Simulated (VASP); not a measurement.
Write the native input for VASP 6.6.1 that does the following.

```
Task                   : single point
Functional             : PBE
Potentials or basis    : VASP PAW PBE potentials, release 64 (Cd, S)
Cutoff                 : 520 eV
k mesh                 : 8 × 8 × 8
Occupations            : gaussian, width 0.02 eV
Spin                   : no spin polarisation
Dipole correction      : no
Further INCAR settings : ALGO = Normal; EDIFF = 1e-07; NBANDS = 26
```

The structure of CdS lies in POSCAR:

```
CdS
1.0
    0.0000000000      3.7148433534      6.3788894227
    1.9236944993      0.0000000000      6.3788894227
    1.9236944993      3.7148433534      0.0000000000
Cd S
2 2
Direct
    0.5673786530      0.5673786530      0.9326213470
    0.3173786530      0.3173786530      0.6826213470
    0.6826213470      0.6826213470      0.3173786530
    0.9326213470      0.9326213470      0.5673786530
```

These files were run (other wordings do the same):

INCAR

```
SYSTEM = CdS
PREC = Accurate
ENCUT = 520
EDIFF = 1E-7
ISMEAR = 0
SIGMA = 0.02
LREAL = .FALSE.
LASPH = .TRUE.
NELM = 80
ALGO = Normal
ISIF = 2
LWAVE = .FALSE.
LCHARG = .FALSE.
GGA = PE
NBANDS = 26
```

KPOINTS

```
Automatic mesh
0
G
  8 8 8
  0 0 0
```

Potentials or basis: VASP PAW PBE potentials, release 64 (Cd, S).

Command:

```console
$ cat potpaw_PBE.64/Cd/POTCAR potpaw_PBE.64/S/POTCAR > POTCAR
$ mpirun -np 1 vasp_std > vasp.out
```

Results of the run:

```yaml
Pressure: 2.2 GPa
Band_gap_on_the_k_mesh: 0.82 eV
```

It took 4.4 min on 1 thread of Intel(R) Xeon(R) 6975P-C (Granite Rapids), on a shared host, peak memory 0.4 GiB.
